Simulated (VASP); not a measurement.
FeO, 2 atoms in the cell. Symmetry: Fm-3m, No. 225, cubic system. The conventional cell has a = 4.395 Å, b = 4.395 Å, c = 4.395 Å, α = 90.00°, β = 90.00°, γ = 90.00°. Fe (site symmetry m-3m) has 6 O at 2.20 Å within 2.9 Å. Within 2.9 Å of O (site symmetry m-3m) lie 6 Fe at 2.20 Å. 

```yaml
Program: VASP 6.6.1
Task: single point
Functional: HSE06
Potentials_or_basis: VASP PAW PBE potentials, release 64 (Fe, O)
Cutoff: 520 eV
k_mesh: 6 × 6 × 6
Occupations: fermi-dirac, width 0.05 eV
Spin: collinear spin, ferromagnetic start
Starting_moments: "[3.0, 0.0] μB"
Dipole_correction: no
Grid_for_exact_exchange_PRECFOCK: Normal
Further_INCAR_settings: ALGO = Normal; EDIFF = 1e-06; NBANDS = 18
Share_of_exact_exchange: 0.25
Screening_parameter: 0.2079 1/Å
```

Potentials or basis: VASP PAW PBE potentials, release 64 (Fe, O).

The run is started by

```sh
$ cat potpaw_PBE.64/Fe/POTCAR potpaw_PBE.64/O/POTCAR > POTCAR
$ cp INCAR.step1 INCAR
$ mpirun -np 1 vasp_std > vasp.out
$ cp INCAR.step2 INCAR
$ mpirun -np 1 vasp_std > vasp.out
```

Hardware: 1 thread of Intel(R) Xeon(R) Platinum 8259CL CPU @ 2.50GHz (Skylake/Cascade Lake), on a shared host.

Problem. How long does it take, and how much memory?

Solution. Wall time 53 min on 1 thread of Intel(R) Xeon(R) Platinum 8259CL CPU @ 2.50GHz (Skylake/Cascade Lake), on a shared host, peak memory 0.27 GiB. Counts: k points 16.
